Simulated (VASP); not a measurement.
# NaCl (Fm-3m) in VASP: a series of runs

The runs below take NaCl through single point, with PBE.

Program: VASP 6.6.1. These are calculated values, not measurements. Logs are shortened: lines on timing, memory, paths and dates and some standing lists are left out, and cuts for length are marked.

## Step 1: The cell of the first run

It takes space group Fm-3m (No. 225, cubic). Conventional cell: a = 5.580 Å, b = 5.580 Å, c = 5.580 Å, α = 90.00°, β = 90.00°, γ = 90.00°. Na (site symmetry m-3m) has 6 Cl at 2.79 Å within 3.7 Å. Within 3.7 Å of Cl (site symmetry m-3m) lie 6 Na at 2.79 Å.

## Step 2: Single point, PBE (21.71 Å³/atom)

Input file INCAR:

```
SYSTEM = NaCl
PREC = Accurate ; ENCUT = 500
EDIFF = 1E-6 ; ISMEAR = 0
SIGMA = 0.02 ; LREAL = .False.
LASPH = .True. ; NELM = 120
ALGO = Normal ; ISIF = 2
LWAVE = .False. ; LCHARG = .False.
GGA = PE ; NBANDS = 14
GGA_COMPAT = .False.
```

Input file KPOINTS:

```
Automatic mesh
0
Gamma
  10 10 10
  0 0 0
```

Input file POSCAR:

```
NaCl
1.0
    0.0000000000      2.7898052416      2.7898052416
    2.7898052416      0.0000000000      2.7898052416
    2.7898052416      2.7898052416      0.0000000000
Na Cl
1 1
Direct
    0.0000000000      0.0000000000      0.0000000000
    0.5000000000      0.5000000000      0.5000000000
```

Potentials or basis: VASP PAW PBE potentials, release 64 (Na_pv, Cl).

Launch:

```console
$ cat potpaw_PBE.64/Na_pv/POTCAR potpaw_PBE.64/Cl/POTCAR > POTCAR
$ mpirun -np 1 vasp_std > vasp.out
```

OUTCAR:

```text
SYSTEM = NaCl
   PREC = Accurate
   ENCUT = 500
   EDIFF = 1E-6
   ISMEAR = 0
   LREAL = .False.
   LASPH = .True.
   NELM = 120
   ISIF = 2
   GGA = PE

 ion  position               nearest neighbor table
   1  0.000  0.000  0.000-
   2  0.500  0.500  0.500-

  LATTYP: Found a face centered cubic cell.
 ALAT       =     5.5796104832

  Lattice vectors:

 A1 = (   0.0000000000,   2.7898052416,   2.7898052416)
 A2 = (   2.7898052416,   0.0000000000,   2.7898052416)
 A3 = (   2.7898052416,   2.7898052416,   0.0000000000)

Analysis of symmetry for initial positions (statically):
=====================================================================
 Subroutine PRICEL returns:
 Original cell was already a primitive cell.

 Routine SETGRP: Setting up the symmetry group for a
 face centered cubic supercell.

 Subroutine GETGRP returns: Found 48 space group operations
 (whereof 48 operations were pure point group operations)
 out of a pool of 48 trial point group operations.

The static configuration has the point symmetry O_h .

Analysis of symmetry for dynamics (positions and initial velocities):
=====================================================================
 Subroutine PRICEL returns:
 Original cell was already a primitive cell.

 Routine SETGRP: Setting up the symmetry group for a
 face centered cubic supercell.

 Subroutine GETGRP returns: Found 48 space group operations
 (whereof 48 operations were pure point group operations)
 out of a pool of 48 trial point group operations.

The dynamic configuration has the point symmetry O_h .

 Subroutine INISYM returns: Found 48 space group operations
 (whereof 48 operations are pure point group operations),
 and found     1 'primitive' translations

----------------------------------------------------------------------------------------

                                     Primitive cell

  volume of cell :      43.4262

  direct lattice vectors                    reciprocal lattice vectors
     0.000000000  2.789805242  2.789805242    -0.179223980  0.179223980  0.179223980
     2.789805242  0.000000000  2.789805242     0.179223980 -0.179223980  0.179223980
     2.789805242  2.789805242  0.000000000     0.179223980  0.179223980 -0.179223980

  length of vectors
     3.945380409  3.945380409  3.945380409     0.310425040  0.310425040  0.310425040

  position of ions in fractional coordinates (direct lattice)
     0.000000000  0.000000000  0.000000000
     0.500000000  0.500000000  0.500000000

  ion indices of the primitive-cell ions
   primitive index   ion index
                 1           1
                 2           2

----------------------------------------------------------------------------------------

 KPOINTS: Automatic mesh

Automatic generation of k-mesh.
 Grid dimensions read from file:
 generate k-points for:   10   10   10

 Generating k-lattice:

  Cartesian coordinates                     Fractional coordinates (reciprocal lattice)
    -0.017922398  0.017922398  0.017922398     0.100000000  0.000000000  0.000000000
     0.017922398 -0.017922398  0.017922398     0.000000000  0.100000000  0.000000000
     0.017922398  0.017922398 -0.017922398     0.000000000  0.000000000  0.100000000

  Length of vectors
     0.031042504  0.031042504  0.031042504

  Shift w.r.t. Gamma in fractional coordinates (k-lattice)
     0.000000000  0.000000000  0.000000000

 Subroutine IBZKPT returns following result:
 ===========================================

 Found     47 irreducible k-points:

 Following reciprocal coordinates:
            Coordinates               Weight
  0.000000  0.000000  0.000000      1.000000
  0.100000  0.000000  0.000000      8.000000
  0.200000  0.000000  0.000000      8.000000
  0.300000  0.000000  0.000000      8.000000
  0.400000  0.000000  0.000000      8.000000
  0.500000  0.000000  0.000000      4.000000
[... 16 lines left out ...]
  0.300000  0.300000  0.000000      6.000000
  0.400000  0.300000  0.000000     24.000000
 [... further k-points ...]
   k-points           NKPTS =     47   k-points in BZ     NKDIM =     47   number of bands    NBANDS=     14
   number of dos      NEDOS =    301   number of ions     NIONS =      2
   total plane-waves  NPLWV =  27000
   dimension x,y,z NGX =    30 NGY =   30 NGZ =   30
   dimension x,y,z NGXF=    60 NGYF=   60 NGZF=   60
   ions per type =               1   1
   NGX,Y,Z   is equivalent  to a cutoff of  12.64, 12.64, 12.64 a.u.
   NGXF,Y,Z  is equivalent  to a cutoff of  25.28, 25.28, 25.28 a.u.
 SYSTEM =  NaCl
   PREC   = accura    normal or accurate (medium, high low for compatibility)
   ISTART =      0    job   : 0-new  1-cont  2-samecut
   ICHARG =      2    charge: 1-file 2-atom 10-const
   ISPIN  =      1    spin polarized calculation?
   LNONCOLLINEAR =      F non collinear calculations
   LSORBIT =      F    spin-orbit coupling
   LASPH  =      T    aspherical Exc in radial PAW
   ENCUT  =  500.0 eV  36.75 Ry    6.06 a.u.   7.19  7.19  7.19*2*pi/ulx,y,z
   NELM   =    120;   NELMIN=  2; NELMDL= -5     # of ELM steps
   EDIFF  = 0.1E-05   stopping-criterion for ELM
   LREAL  =      F    real-space projection
   EDIFFG = 0.1E-04   stopping-criterion for IOM
   NSW    =      0    number of steps for IOM
   IBRION =     -1    ionic relax: 0-MD 1-quasi-New 2-CG
   NFREE  =      0    steps in history (QN), initial steepest desc. (CG)
   ISIF   =      2    stress and relaxation
   ISYM   =      2    0-nonsym 1-usesym 2-fastsym
   POTIM  = 0.5000    time-step for ionic-motion
   TEBEG  =    0.0;   TEEND  =   0.0 temperature during run
   PSTRESS=    0.0 pullay stress
   NELECT =      14.0000    total number of electrons
   NUPDOWN=      -1.0000    fix difference up-down
   EMIN   =  10.00;   EMAX   =-10.00  energy-range for DOS
   EFERMI =   0.00;   METHOD = LEGACY
   ISMEAR =     0;   SIGMA  =   0.02  broadening in eV -4-tet -1-fermi 0-gaus
   EFERMI_NEDOS =   21; number of points for ismear=-14 and -15
   IALGO  =     38    algorithm
   IMIX   =      4    mixing-type and parameters
     AMIX     =   0.40;   BMIX     =  1.00
     AMIX_MAG =   1.60;   BMIX_MAG =  1.00
  volume/ion in A,a.u.               =      21.71       146.53
  Fermi-wavevector in a.u.,A,eV,Ry     =   1.122536  2.121286 17.144527  1.260087
  Thomas-Fermi vector in A             =   2.259197
   LORBIT       =      0    0 simple, 1 ext, 2 COOP (PROOUT), +10 PAW based schemes
   GGA     = PE    functional components
   LHFCALC =     F    Hartree Fock is set to
   AEXX    =    0.0000 exact exchange contribution
   IVDW    =     0    specifies the selected vdW correction
   LEPSILON=     F    determine dielectric tensor
   LRPA    =     F    only Hartree local field effects (RPA)
 non-spin polarized calculation
 Gauss-broadening in eV      SIGMA  =   0.02
  energy-cutoff  :      500.00
  volume of cell :       43.43
 maximum number of plane-waves:      1117
 NGX is ok and might be reduce to    30

 number of electron      14.0000008 magnetization

 Free energy of the ion-electron system (eV)
  ---------------------------------------------------
  ext. energy  EPLUGINS =         0.00000000
  ---------------------------------------------------
  free energy    TOTEN  =        -6.76359788 eV

  energy without entropy =       -6.76359788  energy(sigma->0) =       -6.76359788

 E-fermi :  -0.3876     XC(G=0):  -8.3054

 val. band max:       -0.5405767873   @ k =   0.0000   0.0000   0.0000
 cond. band min:       4.6935634276   @ k =   0.0000   0.0000   0.0000
 fundamental gap:      5.2341402149
 Fermi energy:        -0.3875875293

 k-point     1 :       0.0000    0.0000    0.0000
  band No.  band energies     occupation
      1     -21.2989      2.00000
      2     -21.2989      2.00000
      3     -21.2989      2.00000
      4     -13.2748      2.00000
      5      -0.5406      2.00000
      6      -0.5406      2.00000
      7      -0.5406      2.00000
      8       4.6936      0.00000
      9      10.6114      0.00000
     10      10.6114      0.00000
     11      10.6114      0.00000
     12      12.8148      0.00000
     13      12.8148      0.00000
     14      14.4752      0.00000

 k-point     2 :       0.1000    0.0000    0.0000
  band No.  band energies     occupation
      1     -21.3023      2.00000
      2     -21.2992      2.00000
      3     -21.2992      2.00000
      4     -13.2412      2.00000
      5      -0.7996      2.00000
      6      -0.5692      2.00000
      7      -0.5692      2.00000
      8       5.0329      0.00000
      9      10.2291      0.00000
     10      10.7489      0.00000
     11      10.7489      0.00000
     12      12.6295      0.00000
     13      12.6295      0.00000
     14      15.1667      0.00000

 k-point     3 :       0.2000    0.0000    0.0000
  band No.  band energies     occupation
      1     -21.3109      2.00000
      2     -21.2998      2.00000
      3     -21.2998      2.00000
      4     -13.1517      2.00000
      5      -1.3799      2.00000
      6      -0.6422      2.00000
      7      -0.6422      2.00000
      8       5.7969      0.00000
      9       9.6788      0.00000
     10      10.9497      0.00000
     11      10.9497      0.00000
     12      12.5465      0.00000
     13      12.5465      0.00000
     14      15.5738      0.00000
[... 324 lines left out ...]
 k-point    23 :       0.3000    0.3000    0.0000
  band No.  band energies     occupation
      1     -21.3166      2.00000
      2     -21.3050      2.00000
      3     -21.3050      2.00000
      4     -12.9883      2.00000
      5      -1.8895      2.00000
      6      -0.9692      2.00000
      7      -0.9692      2.00000
      8       7.0996      0.00000
      9       8.2019      0.00000
     10      10.1523      0.00000
     11      12.5673      0.00000
     12      12.5673      0.00000
     13      13.9595      0.00000
     14      18.7571      0.00000

 k-point    24 :       0.4000    0.3000    0.0000
  band No.  band energies     occupation
      1     -21.3198      2.00000
      2     -21.3068      2.00000
      3     -21.3060      2.00000
      4     -12.9248      2.00000
      5      -2.0769      2.00000
      6      -1.1199      2.00000
      7      -1.0384      2.00000
      8       7.3999      0.00000
      9       8.0658      0.00000
     10      10.0414      0.00000
     11      12.6665      0.00000
     12      13.2832      0.00000
     13      14.7906      0.00000
     14      17.6492      0.00000

 [... further k-points ...]

------------------------ aborting loop because EDIFF is reached ----------------------------------------

  FORCE on cell =-STRESS in cart. coord.  units (eV):
  Direction    XX          YY          ZZ          XY          YZ          ZX
  --------------------------------------------------------------------------------------
  -------------------------------------------------------------------------------------
  Total        0.4440278      0.4440278      0.4440278     -0.0000000     -0.0000000      0.0000000
  in kB       16.3820803     16.3820803     16.3820803     -0.0000000     -0.0000000      0.0000000
  external PRESSURE =      16.3820803 kB  Pullay stress =       0.0000000 kB

 VOLUME and BASIS-vectors are now :
 -----------------------------------------------------------------------------
  energy-cutoff  :      500.00
  volume of cell :       43.43
      direct lattice vectors                 reciprocal lattice vectors
     0.000000000  2.789805242  2.789805242    -0.179223980  0.179223980  0.179223980
     2.789805242  0.000000000  2.789805242     0.179223980 -0.179223980  0.179223980
     2.789805242  2.789805242  0.000000000     0.179223980  0.179223980 -0.179223980

 POSITION                                       TOTAL-FORCE (eV/Angst)
 -----------------------------------------------------------------------------------
      0.00000      0.00000      0.00000        -0.000000     -0.000000     -0.000000
      2.78981      2.78981      2.78981         0.000000      0.000000      0.000000
 -----------------------------------------------------------------------------------
    total drift:                               -0.000000      0.000000      0.000000

  FREE ENERGIE OF THE ION-ELECTRON SYSTEM (eV)
  ---------------------------------------------------
  free  energy   TOTEN  =        -6.7635978806 eV

  energy  without entropy=       -6.7635978806  energy(sigma->0) =       -6.76359788
```

Run time: 23 s. Hardware: 1 thread of Intel Xeon 8481C, shared host; peak memory 0.17 GiB.

What came out:

- Free energy: -6.7636 eV
- Pressure: 1.6 GPa
- Band gap on the k mesh: 5.23 eV

## Step 3: Single point, PBE (25.18 Å³/atom)

This run uses another cell than the first one, of 25.18 Å³/atom.

Input file INCAR:

```
  ALGO = Normal
  EDIFF = 1E-6
  ENCUT = 500
  GGA = PE
  GGA_COMPAT = False
  ISIF = 2
  ISMEAR = 0
  LASPH = True
  LCHARG = False
  LREAL = False
  LWAVE = False
  NBANDS = 14
  NELM = 120
  PREC = Accurate
  SIGMA = 0.02
```

Input file KPOINTS:

```
k-points
0
Gamma
  10 10 10
```

Input file POSCAR:

```
NaCl
1.0
    0.0000000000      2.9309389160      2.9309389160
    2.9309389160      0.0000000000      2.9309389160
    2.9309389160      2.9309389160      0.0000000000
Na Cl
1 1
Direct
    0.0000000000      0.0000000000      0.0000000000
    0.5000000000      0.5000000000      0.5000000000
```

Potentials or basis: VASP PAW PBE potentials, release 64 (Na_pv, Cl).

Launch:

```console
$ cat potpaw_PBE.64/Na_pv/POTCAR potpaw_PBE.64/Cl/POTCAR > POTCAR
$ mpirun -np 1 vasp_std > vasp.out
```

It took 24 s on 1 thread of Intel Xeon 8481C, shared host; peak memory 0.17 GiB.

The run converged. Its results:

```yaml
Free_energy: -6.7546 eV
Pressure: -1.7 GPa
Band_gap_on_the_k_mesh: 4.69 eV
```

Levels at points of the mesh, in eV from the valence-band top:
```
           k point  band 3  band 4  band 5  band 6  band 7  band 8  band 9  band 10  band 11  band 12
(0.00, 0.00, 0.00)  -21.07  -12.43    0.00    0.00    0.00    4.69   10.98    10.98    10.98    13.00
(0.50, 0.00, 0.00)  -21.07  -12.19   -1.60   -0.21   -0.21    7.06    9.71    10.67    10.67    14.23
(0.50, 0.50, 0.00)  -21.07  -12.15   -1.38   -0.49   -0.49    7.19    8.14    10.53    13.77    13.77
```

A k mesh can miss the band edges. A hybrid or GW would open this gap; PBE tends to underestimate it.
